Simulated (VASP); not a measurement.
# Zn12H (a cell with a defect) in VASP: single point with PBE

Aim: the single point of Zn12H (a cell with a defect) with PBE.

Everything below comes from runs of VASP 6.6.1. Logs are shortened: lines on timing, memory, paths and dates and some standing lists are left out, and cuts for length are marked.

### 1 The cell of the first run

The cell holds a defect, 13 atoms: a = 5.320 Å, b = 7.980 Å, c = 4.937 Å, α = 90.00°, β = 90.00°, γ = 120.00°.

### 2 Single point, PBE

INCAR

```
SYSTEM = Zn12H
  PREC = Accurate
  ENCUT = 520
  EDIFF = 1E-7
  ISMEAR = 0
  SIGMA = 0.15
  LREAL = .FALSE.
  LASPH = .TRUE.
  NELM = 100
  ALGO = Normal
  ISIF = 2
  LWAVE = .FALSE.
  LCHARG = .FALSE.
  GGA = PE
  NBANDS = 84
```

KPOINTS

```
Automatic mesh
0
G
  5 3 4
  0 0 0
```

POSCAR

```
Zn12H
1.0
    5.3200000000      0.0000000000      0.0000000000
   -3.9900000000      6.9108830000      0.0000000000
    0.0000000000      0.0000000000      4.9369600000
Zn H
12 1
Direct
   -0.0158294143      0.0041875980      0.0181362620
    0.1290859448      0.2108772497      0.5439965080
   -0.0126330024      0.3430539918      0.0021371451
    0.1569571481      0.5610022627      0.5001387494
   -0.0097099460      0.6767932549      0.0266876782
    0.1678802705      0.9000980048      0.5069502285
    0.4892043371      0.0087148053      0.0109697061
    0.6645414854      0.2247054392      0.5015588540
    0.4891418320      0.3381174301     -0.0128781679
    0.6810840293      0.5822543950      0.5479096448
    0.4838190992      0.6746765934     -0.0012847987
    0.6480595425      0.8872766331      0.4938763936
    0.4593912874      0.3632710900      0.3630604664
```

Potentials or basis: VASP PAW PBE potentials, release 64 (Zn, H).

Run with:

```
> cat potpaw_PBE.64/Zn/POTCAR potpaw_PBE.64/H/POTCAR > POTCAR
> mpirun -np 1 vasp_std > vasp.out
```

OUTCAR:

```text
SYSTEM = Zn12H
   PREC = Accurate
   ENCUT = 520
   EDIFF = 1E-7
   ISMEAR = 0
   LREAL = .FALSE.
   LASPH = .TRUE.
   NELM = 100
   ISIF = 2
   GGA = PE

 ion  position               nearest neighbor table
   1  0.984  0.004  0.018-   5 2.63  11 2.65   7 2.65   7 2.67   9 2.68   3 2.70   2 2.74  12 2.81
                             6 2.88   2 2.96   6 2.97  12 3.02
   2  0.129  0.211  0.544-  13 1.80   8 2.54  12 2.58   6 2.60   4 2.73   1 2.74   9 2.75   3 2.76
                             8 2.80  10 2.95   1 2.96
   3  0.987  0.343  0.002-   9 2.63  11 2.64   5 2.66   7 2.66   9 2.69   1 2.70   2 2.76   8 2.88
                             4 2.88   8 2.89   4 2.90
   4  0.157  0.561  0.500-  12 2.61  10 2.63   8 2.65   6 2.68  10 2.72   2 2.73   5 2.81   3 2.88
                            11 2.89  11 2.90   3 2.90   5 3.04
   5  0.990  0.677  0.027-   1 2.63  11 2.64   7 2.65   3 2.66  11 2.69   9 2.69  10 2.76   4 2.81
                             6 2.83  10 2.94   6 2.99   4 3.04
   6  0.168  0.900  0.507-  10 2.57   2 2.60  12 2.61   8 2.62   4 2.68  12 2.72   5 2.83   7 2.86
                             1 2.88   7 2.90   1 2.97   5 2.99
   7  0.489  0.009  0.011-   9 2.63   1 2.65  11 2.65   5 2.65   3 2.66   1 2.67   8 2.85  12 2.86
                             6 2.86   6 2.90   8 2.93  12 3.00
   8  0.665  0.225  0.502-   2 2.54   6 2.62  12 2.65   4 2.65   2 2.80  10 2.82   7 2.85   9 2.88
                             3 2.88   3 2.89   7 2.93   9 3.00
   9  0.489  0.338  0.987-  13 1.88   7 2.63   3 2.63   1 2.68   3 2.69   5 2.69  11 2.70   2 2.75
                            10 2.75   8 2.88   8 3.00
  10  0.681  0.582  0.548-  13 1.79  12 2.54   6 2.57   4 2.63  11 2.72   4 2.72   9 2.75   5 2.76
                             8 2.82   5 2.94   2 2.95
  11  0.484  0.675  0.999-   5 2.64   3 2.64   1 2.65   7 2.65   5 2.69   9 2.70  10 2.72  12 2.85
                             4 2.89  12 2.89   4 2.90
  12  0.648  0.887  0.494-  10 2.54   2 2.58   6 2.61   4 2.61   8 2.65   6 2.72   1 2.81  11 2.85
                             7 2.86  11 2.89   7 3.00   1 3.02
  13  0.459  0.363  0.363-  10 1.79   2 1.80   9 1.88

  LATTYP: Found a simple monoclinic cell.
 ALAT       =     5.3200000000
 B/A-ratio  =     0.9280000000
 C/A-ratio  =     1.3228757068
 COS(beta)  =    -0.1889822292

  Lattice vectors:

 A1 = (   5.3200000000,   0.0000000000,   0.0000000000)
 A2 = (   0.0000000000,   0.0000000000,   4.9369600000)
 A3 = (  -1.3300000000,  -6.9108830000,   0.0000000000)

Analysis of symmetry for initial positions (statically):
=====================================================================
 Subroutine PRICEL returns:
 Original cell was already a primitive cell.

 Routine SETGRP: Setting up the symmetry group for a
 simple monoclinic supercell.

 Subroutine GETGRP returns: Found  1 space group operations
 (whereof  1 operations were pure point group operations)
 out of a pool of  4 trial point group operations.

The static configuration has the point symmetry C_1 .

Analysis of symmetry for dynamics (positions and initial velocities):
=====================================================================
 Subroutine PRICEL returns:
 Original cell was already a primitive cell.

 Routine SETGRP: Setting up the symmetry group for a
 simple monoclinic supercell.

 Subroutine GETGRP returns: Found  1 space group operations
 (whereof  1 operations were pure point group operations)
 out of a pool of  4 trial point group operations.

The dynamic configuration has the point symmetry C_1 .

 Subroutine INISYM returns: Found  1 space group operations
 (whereof  1 operations are pure point group operations),
 and found     1 'primitive' translations

----------------------------------------------------------------------------------------

                                     Primitive cell

  volume of cell :     181.5118

  direct lattice vectors                    reciprocal lattice vectors
     5.320000000  0.000000000  0.000000000     0.187969925  0.108524482  0.000000000
    -3.990000000  6.910883000  0.000000000     0.000000000  0.144699310  0.000000000
     0.000000000  0.000000000  4.936960000     0.000000000  0.000000000  0.202553798

  length of vectors
     5.320000000  7.980000241  4.936960000     0.217048971  0.144699310  0.202553798

  position of ions in fractional coordinates (direct lattice)
     0.984170586  0.004187598  0.018136262
     0.129085945  0.210877250  0.543996508
     0.987366998  0.343053992  0.002137145
     0.156957148  0.561002263  0.500138749
     0.990290054  0.676793255  0.026687678
     0.167880270  0.900098005  0.506950229
     0.489204337  0.008714805  0.010969706
[... 42 lines left out ...]
     0.000000000  0.000000000  0.000000000

 Subroutine IBZKPT returns following result:
 ===========================================

 Found     31 irreducible k-points:

 Following reciprocal coordinates:
            Coordinates               Weight
  0.000000  0.000000  0.000000      1.000000
  0.200000  0.000000  0.000000      2.000000
  0.400000  0.000000  0.000000      2.000000
  0.000000  0.333333  0.000000      2.000000
  0.200000  0.333333  0.000000      2.000000
  0.400000  0.333333  0.000000      2.000000
[... 16 lines left out ...]
  0.200000 -0.333333  0.250000      2.000000
  0.000000  0.000000  0.500000      1.000000
 [... further k-points ...]
   k-points           NKPTS =     31   k-points in BZ     NKDIM =     31   number of bands    NBANDS=     84
   number of dos      NEDOS =    301   number of ions     NIONS =     13
   total plane-waves  NPLWV =  96000
   dimension x,y,z NGX =    40 NGY =   60 NGZ =   40
   dimension x,y,z NGXF=    80 NGYF=  120 NGZF=   80
   ions per type =              12   1
   NGX,Y,Z   is equivalent  to a cutoff of  12.50, 12.50, 13.47 a.u.
   NGXF,Y,Z  is equivalent  to a cutoff of  25.00, 25.00, 26.94 a.u.
 SYSTEM =  Zn12H
   PREC   = accura    normal or accurate (medium, high low for compatibility)
   ISTART =      0    job   : 0-new  1-cont  2-samecut
   ICHARG =      2    charge: 1-file 2-atom 10-const
   ISPIN  =      1    spin polarized calculation?
   LNONCOLLINEAR =      F non collinear calculations
   LSORBIT =      F    spin-orbit coupling
   LASPH  =      T    aspherical Exc in radial PAW
   ENCUT  =  520.0 eV  38.22 Ry    6.18 a.u.   9.89 14.84  9.18*2*pi/ulx,y,z
   NELM   =    100;   NELMIN=  2; NELMDL= -5     # of ELM steps
   EDIFF  = 0.1E-06   stopping-criterion for ELM
   LREAL  =      F    real-space projection
   EDIFFG = 0.1E-05   stopping-criterion for IOM
   NSW    =      0    number of steps for IOM
   IBRION =     -1    ionic relax: 0-MD 1-quasi-New 2-CG
   NFREE  =      0    steps in history (QN), initial steepest desc. (CG)
   ISIF   =      2    stress and relaxation
   ISYM   =      2    0-nonsym 1-usesym 2-fastsym
   POTIM  = 0.5000    time-step for ionic-motion
   TEBEG  =    0.0;   TEEND  =   0.0 temperature during run
   PSTRESS=    0.0 pullay stress
   NELECT =     145.0000    total number of electrons
   NUPDOWN=      -1.0000    fix difference up-down
   EMIN   =  10.00;   EMAX   =-10.00  energy-range for DOS
   EFERMI =   0.00;   METHOD = LEGACY
   ISMEAR =     0;   SIGMA  =   0.15  broadening in eV -4-tet -1-fermi 0-gaus
   EFERMI_NEDOS =   21; number of points for ismear=-14 and -15
   IALGO  =     38    algorithm
   IMIX   =      4    mixing-type and parameters
     AMIX     =   0.40;   BMIX     =  1.00
     AMIX_MAG =   1.60;   BMIX_MAG =  1.00
  volume/ion in A,a.u.               =      13.96        94.22
  Fermi-wavevector in a.u.,A,eV,Ry     =   1.519017  2.870525 31.394246  2.307412
  Thomas-Fermi vector in A             =   2.628059
   LORBIT       =      0    0 simple, 1 ext, 2 COOP (PROOUT), +10 PAW based schemes
   GGA     = PE    functional components
   LHFCALC =     F    Hartree Fock is set to
   AEXX    =    0.0000 exact exchange contribution
   IVDW    =     0    specifies the selected vdW correction
   LEPSILON=     F    determine dielectric tensor
   LRPA    =     F    only Hartree local field effects (RPA)
 non-spin polarized calculation
 Gauss-broadening in eV      SIGMA  =   0.15
  energy-cutoff  :      520.00
  volume of cell :      181.51
 maximum number of plane-waves:      4908
   NGX = 19   NGY = 29   NGZ = 19

 number of electron     145.0000001 magnetization

 Free energy of the ion-electron system (eV)
  ---------------------------------------------------
  ext. energy  EPLUGINS =         0.00000000
  ---------------------------------------------------
  free energy    TOTEN  =       -15.47591819 eV

  energy without entropy =      -15.43349581  energy(sigma->0) =      -15.45470700

 E-fermi :   3.3994     XC(G=0): -11.6423

 val. band max:        3.3893444696   @ k =  -0.4000   0.3333   0.0000
 cond. band min:       3.4014543097   @ k =   0.2000   0.0000   0.0000
 fundamental gap:      0.0121098401
 Fermi energy:         3.3993721210

 k-point     1 :       0.0000    0.0000    0.0000
  band No.  band energies     occupation
      1      -7.6107      2.00000
      2      -5.8045      2.00000
      3      -5.3785      2.00000
      4      -5.2416      2.00000
      5      -5.1816      2.00000
      6      -5.1557      2.00000
[... 2077 lines left out ...]
     83       8.1433      0.00000
     84       8.1970      0.00000

 [... further k-points ...]

------------------------ aborting loop because EDIFF is reached ----------------------------------------

  FORCE on cell =-STRESS in cart. coord.  units (eV):
  Direction    XX          YY          ZZ          XY          YZ          ZX
  --------------------------------------------------------------------------------------
  -------------------------------------------------------------------------------------
  Total        3.6571673      4.7168594      2.8652252      0.4147510     -0.1955351      0.4357016
  in kB       32.2812713     41.6350158     25.2909159      3.6609457     -1.7259589      3.8458735
  external PRESSURE =      33.0690677 kB  Pullay stress =       0.0000000 kB

 VOLUME and BASIS-vectors are now :
 -----------------------------------------------------------------------------
  energy-cutoff  :      520.00
  volume of cell :      181.51
      direct lattice vectors                 reciprocal lattice vectors
     5.320000000  0.000000000  0.000000000     0.187969925  0.108524482  0.000000000
    -3.990000000  6.910883000  0.000000000     0.000000000  0.144699310  0.000000000
     0.000000000  0.000000000  4.936960000     0.000000000  0.000000000  0.202553798

 POSITION                                       TOTAL-FORCE (eV/Angst)
 -----------------------------------------------------------------------------------
      5.21908      0.02894      0.08954        -0.007631      0.001538     -0.003043
     -0.15466      1.45735      2.68569        -0.032251      0.006274      0.004547
      3.88401      2.37081      0.01055        -0.003492      0.002112      0.015275
     -1.40339      3.87702      2.46917        -0.005013      0.005465     -0.006945
      2.56794      4.67724      0.13176        -0.007651      0.003272     -0.020228
     -2.69827      6.22047      2.50279        -0.012977      0.007580     -0.013166
      2.56780      0.06023      0.05416        -0.005503      0.000937     -0.021481
      2.63879      1.55291      2.47618        -0.021106      0.011230     -0.014391
      1.25315      2.33669      4.87338        -0.010048      0.005679     -0.004181
      1.30017      4.02389      2.70501        -0.018188      0.024083     -0.000887
     -0.11804      4.66261      4.93062        -0.003425     -0.004548      0.025804
     -0.09256      6.13186      2.43825        -0.017147      0.010896      0.002299
      0.99451      2.51052      1.79242         0.144432     -0.074518      0.036396
 -----------------------------------------------------------------------------------
    total drift:                                0.000365      0.000950      0.000655

  FREE ENERGIE OF THE ION-ELECTRON SYSTEM (eV)
  ---------------------------------------------------
  free  energy   TOTEN  =       -15.4759181914 eV

  energy  without entropy=      -15.4334958108  energy(sigma->0) =      -15.45470700
```

Run time: 11 min. Hardware: 1 thread of Intel Xeon (Emerald Rapids), shared host; peak memory 0.5 GiB.

Results:

```
Free energy            : -15.4759 eV
Pressure               : 3.3 GPa
Largest force          : 0.167 eV/Å
Band gap on the k mesh : zero (an odd number of electrons rules out a gap without spin polarisation)
```

Forces in eV/Å, atoms in the order of the input:
```
Zn  -0.008  0.002 -0.003
Zn  -0.032  0.006  0.005
Zn  -0.003  0.002  0.015
Zn  -0.005  0.005 -0.007
Zn  -0.008  0.003 -0.020
Zn  -0.013  0.008 -0.013
Zn  -0.006  0.001 -0.021
Zn  -0.021  0.011 -0.014
Zn  -0.010  0.006 -0.004
Zn  -0.018  0.024 -0.001
Zn  -0.003 -0.005  0.026
Zn  -0.017  0.011  0.002
H    0.144 -0.075  0.036
```

Levels at points of the mesh, in eV from the Fermi level:
| k point | band 70 | band 71 | band 72 | band 73 | band 74 | band 75 |
| --- | --- | --- | --- | --- | --- | --- |
| (0.00, 0.00, 0.00) | -1.30 | -1.00 | -0.42 | 0.04 | 0.25 | 0.44 |
| (0.00, 0.00, 0.50) | -2.73 | -2.38 | -2.05 | -0.25 | -0.14 | 1.52 |
